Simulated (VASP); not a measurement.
Here is a VASP 6.6.1 calculation.

File INCAR:

```
  PREC = Accurate
  ENCUT = 500
  EDIFF = 1E-6
  ISMEAR = 0
  SIGMA = 0.15
  LREAL = F
  LASPH = T
  NELM = 200
  ALGO = Normal
  ISIF = 2
  LWAVE = F
  LCHARG = F
  ISPIN = 2
  MAGMOM = 1 0 0 0 0
  LORBIT = 11
  LMAXMIX = 4
  GGA = PE
  NBANDS = 34
  GGA_COMPAT = F
```

KPOINTS

```
regular mesh
0
Gamma
  2 2 3
```

The input POSCAR:

```
RhCl4
1.0
    4.2802513417     -4.5511421027      0.0000000000
    4.2802513417      4.5511421027      0.0000000000
    0.0000000000      0.0000000000      3.4014731611
Rh Cl
1 4
Direct
    0.0000000000      0.0000000000      0.0000000000
    0.8213978051      0.1786021949      0.5000000000
    0.1786021949      0.8213978051      0.5000000000
    0.2670841289      0.2670841289      0.0000000000
    0.7329158711      0.7329158711      0.0000000000
```

Potentials or basis: VASP PAW PBE potentials, release 64 (Rh_pv, Cl).

The run is started by

```console
$ cat potpaw_PBE.64/Rh_pv/POTCAR potpaw_PBE.64/Cl/POTCAR > POTCAR
$ mpirun -np 1 vasp_std > vasp.out
```

(1) Predict the pressure.

(2) What does it give for the largest force?

(3) What does it give for the net moment?

## Answers

(1) 0.0 GPa.

(2) 0.027 eV/Å.

(3) 0.00 μB per cell.

Caveat: the k points lie up to 0.62 Å⁻¹ apart; this functional lacks dispersion, which binds layers or chains, so the pressure and a relaxed spacing across them are unreliable.

Time and hardware: the PBE single point behind this (5 atoms in its input) took 1.7 min of wall time on one MPI rank of Intel Xeon 8481C. The host was shared with other jobs, which can slow a run.
